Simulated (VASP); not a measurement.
A run of VASP 6.6.1 is set up as follows.

Contents of INCAR:

```
ALGO = Normal ; EDIFF = 1E-6
ENCUT = 600 ; GGA = PE
GGA_COMPAT = F ; ISIF = 2
ISMEAR = 0 ; LASPH = T
LCHARG = F ; LREAL = F
LWAVE = F ; NBANDS = 16
NELM = 120 ; PREC = Accurate
SIGMA = 0.02
```

Contents of KPOINTS:

```
k-points
0
Gamma
  10 6 10
```

Contents of POSCAR:

```
SiC
1.0
    3.0969278793      0.0000000000      0.0000000000
    0.0000000000      4.3797173603      0.0000000000
    0.0000000000      0.0000000000      3.0969278793
Si C
2 2
Direct
    0.0000000000      0.0000000000      0.0000000000
    0.5000000000      0.5000000000      0.5000023000
    0.5000000000      0.2500000000      0.0000000000
    1.0000000000      0.7500000000      0.5000023000
```

Potentials or basis: VASP PAW PBE potentials, release 64 (Si, C).

Command:

```console
$ cat potpaw_PBE.64/Si/POTCAR potpaw_PBE.64/C/POTCAR > POTCAR
$ mpirun -np 1 vasp_std > vasp.out
```

(1) What does it give for the pressure?

(2) Estimate the band gap on the k mesh.

Answers

(1) -0.2 GPa.

(2) 1.37 eV.

The PBE single point behind this (4 atoms in its input) took 49 s of wall time on one MPI rank of Intel Xeon (Emerald Rapids). The host was shared, so the time is rough.
